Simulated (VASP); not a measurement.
Runs of VASP 6.6.1 on HfIr3. The structure is that of space group Pm-3m (No. 221), or close to it. The cells are those of the table. 

```csv
cell,gap on the mesh (eV),pressure (GPa)
"a = 3.801 Å, 4 atoms",none,27.2
"a = 3.831 Å, 4 atoms",none,17.2
"a = 3.775 Å, 4 atoms",none,37.1
"a = 3.926 Å, 4 atoms",none,(a)
```

Alike in all rows: task single point; level PBEsol+D3(BJ); potentials or basis VASP PAW PBE potentials, release 64 (Hf_pv, Ir); no spin polarisation; k mesh 6 × 6 × 6; cutoff (eV) 500; smearing fermi-dirac 0.1 eV.

Task: Estimate the missing entries.

Result: (a) -8.4.

Caveats: three body term missing; the PAW data sets were made with another functional, which shifts forces and pressure a little; spin-orbit coupling is left out, which moves the levels of the heavy elements; the cell stands under pressure (at least some runs); the cell stands under tension (at least some runs).

A k mesh can miss the band edges, and the runs leave out spin-orbit coupling on Hf, Ir.

A gap of «none» marks levels without a gap at the run's occupations.

Run times: 4 timed runs behind this (PBEsol+D3(BJ) single point; inputs of 4 atoms) took 12 to 56 s of wall time each, on one MPI rank of Intel Xeon (Emerald Rapids) or Intel Xeon 8481C. Launch command: `mpirun -np 1 vasp_std > vasp.out`. The hosts were shared, so the times are rough.
